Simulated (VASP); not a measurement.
Write the native input for VASP 6.6.1 that does the following.

```yaml
Task: single point
Functional: PBE
Potentials_or_basis: VASP PAW PBE potentials, release 64 (Rb_sv, Ba_sv)
Cutoff: 500 eV
k_mesh: 1 × 1 × 1
Occupations: gaussian, width 0.04 eV
Spin: no spin polarisation
Dipole_correction: no
Further_INCAR_settings: ALGO = Normal; EDIFF = 1e-06; NBANDS = 26
```

The structure of Rb3Ba lies in POSCAR:

```
Rb3Ba
1.0
   -3.3714590000      3.3714590000      7.3713480000
    3.3714590000     -3.3714590000      7.3713480000
    3.3714590000      3.3714590000     -7.3713480000
Rb Ba
3 1
Direct
    0.7500000000      0.2500000000      0.5000000000
    0.2500000000      0.7500000000      0.5000000000
    0.5000000000      0.5000000000      0.0000000000
    0.0000000000      0.0000000000      0.0000000000
```

The input as run:

INCAR

```
ALGO     = Normal         # electronic algorithm
EDIFF    = 1E-6           # SCF threshold, eV
ENCUT    = 500            # plane-wave cutoff, eV
GGA      = PE             # functional
GGA_COMPAT= F            
ISIF     = 2              # what is computed and relaxed
ISMEAR   = 0              # smearing method
LASPH    = T              # aspherical terms in the spheres
LCHARG   = F              # write CHGCAR
LREAL    = F              # projectors in reciprocal space
LWAVE    = F              # write WAVECAR
NBANDS   = 26             # bands
NELM     = 120            # most SCF steps
PREC     = Accurate       # precision mode
SIGMA    = 0.04           # smearing width, eV
```

KPOINTS

```
k-points
0
Gamma
  1 1 1
```

Potentials or basis: VASP PAW PBE potentials, release 64 (Rb_sv, Ba_sv).

Run with:

```sh
$ cat potpaw_PBE.64/Rb_sv/POTCAR potpaw_PBE.64/Ba_sv/POTCAR > POTCAR
$ mpirun -np 1 vasp_gam > vasp.out
```

Results of the run:

* Pressure: -1.4 GPa
* Band gap on the k mesh: zero (an odd number of electrons rules out a gap without spin polarisation)

Caveat: the k points lie up to 1.02 Å⁻¹ apart, too coarse for converged energies and pressures of a metal; spin-orbit coupling is left out, which moves the levels of the heavy elements.

Wall time 23 s on 1 thread of Intel Xeon 8481C (shared host), peak memory 0.52 GiB.
